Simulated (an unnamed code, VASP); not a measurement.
**Zn3Sb4O6F6: VASP beside the unnamed code**

INCAR

```
SYSTEM = Zn3Sb4O6F6
PREC     = Accurate       ! precision mode
ENCUT    = 520            ! plane-wave cutoff, eV
EDIFF    = 1E-8           ! SCF threshold, eV
ISMEAR   = -1             ! smearing method
SIGMA    = 0.02           ! smearing width, eV
LREAL    = Auto         
LASPH    = .TRUE.         ! aspherical terms in the spheres
NELM     = 60             ! most SCF steps
ALGO     = Normal         ! electronic algorithm
ISIF     = 2              ! what is computed and relaxed
LWAVE    = .FALSE.        ! write WAVECAR
LCHARG   = .FALSE.        ! write CHGCAR
GGA      = PE             ! functional
LEFG     = .TRUE.       
NBANDS   = 82             ! bands
```

KPOINTS

```
Automatic mesh
0
G
  4 4 4
  0 0 0
```

POSCAR

```
Zn3Sb4O6F6
1.0
   -4.0645500000      4.0645500000      4.0645500000
    4.0645500000     -4.0645500000      4.0645500000
    4.0645500000      4.0645500000     -4.0645500000
Zn Sb O F
3 4 6 6
Direct
    0.0000000000      0.5000000000      0.5000000000
    0.5000000000      0.0000000000      0.5000000000
    0.5000000000      0.5000000000      0.0000000000
    0.3207800000      0.0000000000      0.0000000000
    0.0000000000      0.0000000000      0.3207800000
    0.0000000000      0.3207800000      0.0000000000
    0.6792200000      0.6792200000      0.6792200000
    0.0000000000      0.7496000000      0.7496000000
    0.2504000000      0.0000000000      0.2504000000
    0.0000000000      0.2504000000      0.2504000000
    0.7496000000      0.0000000000      0.7496000000
    0.2504000000      0.2504000000      0.0000000000
    0.7496000000      0.7496000000      0.0000000000
    0.2500000000      0.7500000000      0.5000000000
    0.7500000000      0.2500000000      0.5000000000
    0.5000000000      0.2500000000      0.7500000000
    0.5000000000      0.7500000000      0.2500000000
    0.7500000000      0.5000000000      0.2500000000
    0.2500000000      0.5000000000      0.7500000000
```

Input for the unnamed code:

```yaml
crystal:
  lattice:
    - [-4.06455, 4.06455, 4.06455]
    - [4.06455, -4.06455, 4.06455]
    - [4.06455, 4.06455, -4.06455]
  atoms:
    - { symbol: Zn, position: [0.0, 0.5, 0.5] }
    - { symbol: Zn, position: [0.5, 0.0, 0.5] }
    - { symbol: Zn, position: [0.5, 0.5, 0.0] }
    - { symbol: Sb, position: [0.32078, 0.0, 0.0] }
    - { symbol: Sb, position: [0.0, 0.0, 0.32078] }
    - { symbol: Sb, position: [0.0, 0.32078, 0.0] }
    - { symbol: Sb, position: [0.67922, 0.67922, 0.67922] }
    - { symbol: O, position: [0.0, 0.7496, 0.7496] }
    - { symbol: O, position: [0.2504, 0.0, 0.2504] }
    - { symbol: O, position: [0.0, 0.2504, 0.2504] }
    - { symbol: O, position: [0.7496, 0.0, 0.7496] }
    - { symbol: O, position: [0.2504, 0.2504, 0.0] }
    - { symbol: O, position: [0.7496, 0.7496, 0.0] }
    - { symbol: F, position: [0.25, 0.75, 0.5] }
    - { symbol: F, position: [0.75, 0.25, 0.5] }
    - { symbol: F, position: [0.5, 0.25, 0.75] }
    - { symbol: F, position: [0.5, 0.75, 0.25] }
    - { symbol: F, position: [0.75, 0.5, 0.25] }
    - { symbol: F, position: [0.25, 0.5, 0.75] }
kpoints:
  mp_grid: { grid: [4, 4, 4] }
scf:
  occupations: { method: fermi_dirac, width: 0.02 }
hamiltonian:
  xc: pbe
  pseudopotentials: { kind: paw }
output:
  forces: true
  stress: true
  populations: true
  efg:
    quadrupole_moments_barn: { Zn: 0.122, Sb: -0.543, O: -0.02558 }
    contact_densities: true
```

Alike in both runs: task electric field gradients; functional PBE; k mesh 4 × 4 × 4; occupations fermi-dirac, width 0.02 eV; no spin polarisation.

```csv
,VASP,unnamed code
version,VASP 6.6.1,unnamed code
potentials or method,"VASP PAW PBE potentials, release 64 (Zn, Sb, O, F)","plane-wave PAW, scalar-relativistic"
plane-wave cutoff (eV),520,420
valence electrons in the cell,134,174
```

```tsv
	VASP	unnamed code	unnamed code less VASP
gap on the k mesh at the Fermi level (eV)	3.06	3.10	+0.042
pressure (GPa)	7.5	7.3	-0.26
rms of the force components (eV/Å)	0.305	0.281	-0.0236
size of Vzz on the site where it differs most (V/Å²)	350.8	369.5	+18.71
```

Atom by atom the forces differ by 0.030 eV/Å (rms over components). The functional is the same, so the differences come from potentials, cutoffs and numerics. VASP's potentials hold 134 valence electrons a cell and the unnamed code's 174, so a difference there can come from the potentials and not from the codes.

Spin-orbit coupling is off throughout.

Time and hardware:

- unnamed code: 17 s of wall time on 1 thread of an AMD EPYC 9R14 (Zen 4), started by `dft run input.yaml --threads 1 --pin off --max-ram 3072MiB --backend cpu --events-out ev --progress --plain --runs-dir out`.

Each time is that of a single run on a shared host, so it is rough. A time includes anything else that the run computed. The unnamed code was a development build. These times show the scale of the cost.
